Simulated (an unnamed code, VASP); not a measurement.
# Cr3BP in VASP and in the unnamed code

File INCAR:

```
ALGO     = Normal         # electronic algorithm
EDIFF    = 1E-7           # SCF threshold, eV
EDIFFG   = -0.04          # ionic threshold
ENCUT    = 600            # plane-wave cutoff, eV
GGA      = PE             # functional
IBRION   = 2              # ionic algorithm
ISIF     = 3              # what is computed and relaxed
ISMEAR   = 0              # smearing method
LASPH    = T              # aspherical terms in the spheres
LCHARG   = F              # write CHGCAR
LREAL    = F              # projectors in reciprocal space
LWAVE    = F              # write WAVECAR
NELM     = 80             # most SCF steps
NSW      = 90             # ionic steps
PREC     = Accurate       # precision mode
SIGMA    = 0.1            # smearing width, eV
```

KPOINTS

```
k-points
0
Gamma
  4 4 4
```

POSCAR

```
Cr3BP
1.0
    3.8215214185      0.0000000000      0.0000000000
    0.0000000000      3.8215214185      0.0000000000
    0.0000000000      0.0000000000      3.8215214185
Cr B P
3 1 1
Direct
    0.0000000000      0.5000000000      0.5000000000
    0.5000000000      0.0000000000      0.5000000000
    0.5000000000      0.5000000000      0.0000000000
    0.0000000000      0.0000000000      0.0000000000
    0.5000000000      0.5000000000      0.5000000000
```

Input for the unnamed code:

```yaml
crystal:
  lattice:
    - [3.8215214185, 0.0, 0.0]
    - [0.0, 3.8215214185, 0.0]
    - [0.0, 0.0, 3.8215214185]
  atoms:
    - { symbol: Cr, position: [0.0, 0.5, 0.5] }
    - { symbol: Cr, position: [0.5, 0.0, 0.5] }
    - { symbol: Cr, position: [0.5, 0.5, 0.0] }
    - { symbol: B, position: [0.0, 0.0, 0.0] }
    - { symbol: P, position: [0.5, 0.5, 0.5] }
basis:
  ecutwfc: 420
kpoints:
  mp_grid: { grid: [4, 4, 4] }
hamiltonian:
  xc: pbe
scf:
  occupations: { method: gaussian, width: 0.1 }
  lower_state_search: "off"
output:
  forces: true
  stress: true
  eigenvalues: true
relax:
  adjacent_minimum: "off"
  f_tol: 0.04
  max_steps: 70
  cell: { stress_tol: 0.4 }
```

Alike in both runs: task relaxation of cell and atoms; functional PBE; k mesh 4 × 4 × 4; occupations gaussian, width 0.1 eV; no spin polarisation.

|  | VASP | unnamed code |
| --- | --- | --- |
| version | VASP 6.6.1 | unnamed code |
| potentials or method | VASP PAW PBE potentials, release 64 (Cr_pv, B, P), cutoff 600 eV | scalar-relativistic, plane waves, PAW |
| valence electrons in the cell | 44 | 50 |

The unnamed code gave:

* gap on the k mesh at the Fermi level, each at its own relaxed structure (eV): none
* relaxed volume (Å³/atom): 13.79
* relaxed cell length with the largest relative difference (Å): 4.100

Problem. What did VASP give for the same quantities?

Solution. gap on the k mesh at the Fermi level, each at its own relaxed structure (eV): none; relaxed volume (Å³/atom): 13.82; relaxed cell length with the largest relative difference (Å): 4.104.

A gap of «none» marks a metal or a gap that the smearing closes. VASP's potentials hold 44 valence electrons a cell and the unnamed code's 50, so a difference there can come from the potentials and not from the codes.

The k mesh is coarse, so the values compare programs but aren't converged. Noted on VASP's run: the volume moved by over 15 %.

How long it took:

|  | VASP | unnamed code |
| --- | --- | --- |
| wall time | not given | 11 s |
| run on | 1 core | 1 thread |
| processor | Intel Xeon Platinum 8375C (Ice Lake) | Arm Neoverse V1 |
| launch command | `mpirun -np 1 vasp_std > vasp.out` | `dft run input.yaml --threads 1 --pin off --max-ram 2560MiB --backend cpu --events-out ev --progress --plain --runs-dir out` |

Each run was timed once on a host shared with other jobs, which can slow it. The unnamed code's time covers its whole relaxation, of 7 steps. The unnamed code was a development build.
